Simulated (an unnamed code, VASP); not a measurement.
**One calculation of Co, two programs**

File INCAR:

```
SYSTEM = Co
  PREC = Accurate
  ENCUT = 520
  EDIFF = 1E-6
  ISMEAR = 0
  SIGMA = 0.012
  LREAL = .False.
  LASPH = .True.
  NELM = 150
  ALGO = Normal
  ISIF = 2
  LWAVE = .False.
  LCHARG = .False.
  ISPIN = 2
  MAGMOM = 2 2 2 2
  LORBIT = 11
  LMAXMIX = 4
  GGA = PE
  NBANDS = 30
```

File KPOINTS:

```
regular mesh
0
Gamma
  12 12 4
  0 0 0
```

The input POSCAR:

```
Co
1.0
    2.4705617809      0.0000000000      0.0000000000
   -1.2352808905      2.1395692639      0.0000000000
    0.0000000000      0.0000000000      8.0882338000
Co
4
Direct
    0.6666666667      0.3333333333      0.7500000000
    0.0000000000      0.0000000000      0.5000000000
    0.3333333333      0.6666666667      0.2500000000
    0.0000000000      0.0000000000      0.0000000000
```

Contents of input.yaml:

```yaml
crystal:
  lattice:
    - [2.4705617809, 0.0, 0.0]
    - [-1.2352808905, 2.1395692639, 0.0]
    - [0.0, 0.0, 8.0882338]
  atoms:
    - { symbol: Co, position: [0.6666666667, 0.3333333333, 0.75], spin: 2.0 }
    - { symbol: Co, position: [0.0, 0.0, 0.5], spin: 2.0 }
    - { symbol: Co, position: [0.3333333333, 0.6666666667, 0.25], spin: 2.0 }
    - { symbol: Co, position: [0.0, 0.0, 0.0], spin: 2.0 }
hamiltonian:
  xc: pbe
  pseudopotentials: { kind: paw }
magnetization:
  spin_polarized: true
kpoints:
  mp_grid: { grid: [12, 12, 4] }
scf:
  occupations: { method: gaussian, width: 0.012 }
output:
  forces: true
  stress: true
  eigenvalues: true
```

Alike in both runs: task single point; functional PBE; k mesh 12 × 12 × 4; occupations gaussian, width 0.012 eV; collinear spin.

|  | VASP | unnamed code |
| --- | --- | --- |
| version | VASP 6.6.1 | unnamed code |
| potentials or method | VASP PAW PBE potentials, release 64 (Co) | unnamed-code PAW |
| plane-wave cutoff (eV) | 520 | 420 |
| valence electrons in the cell | 36 | 68 |

|  | VASP | unnamed code | unnamed code less VASP |
| --- | --- | --- | --- |
| gap on the k mesh at the Fermi level (eV) | none | none | - |
| pressure (GPa) | 3.8 | 4.7 | +0.89 |
| traceless stress, the component that is largest in VASP (GPa) | -2.90 | -3.15 | -0.256 |
| net moment per atom (μB) | 1.65 | 1.65 | +0.008 |
| size of the moment on the site where the two differ most (μB) | 1.67 | 1.74 | +0.064 |

Site moments also hang on the region over which each program counts them. A gap of «none» marks a metal or a gap that the smearing closes. VASP's potentials hold 36 valence electrons a cell and the unnamed code's 68, so a difference there can come from the potentials and not from the codes.

How long it took:

- unnamed code: 13 s of wall time on 2 threads of an Intel Xeon 6975P-C (Granite Rapids), started by `dft run input.yaml --threads 2 --pin off --max-ram 5632MiB --backend cpu --events-out ev --progress --plain --runs-dir out`.

Each time is that of a single run on a shared host, so it is rough. A run may also have computed things that aren't shown. The unnamed code was a development build.
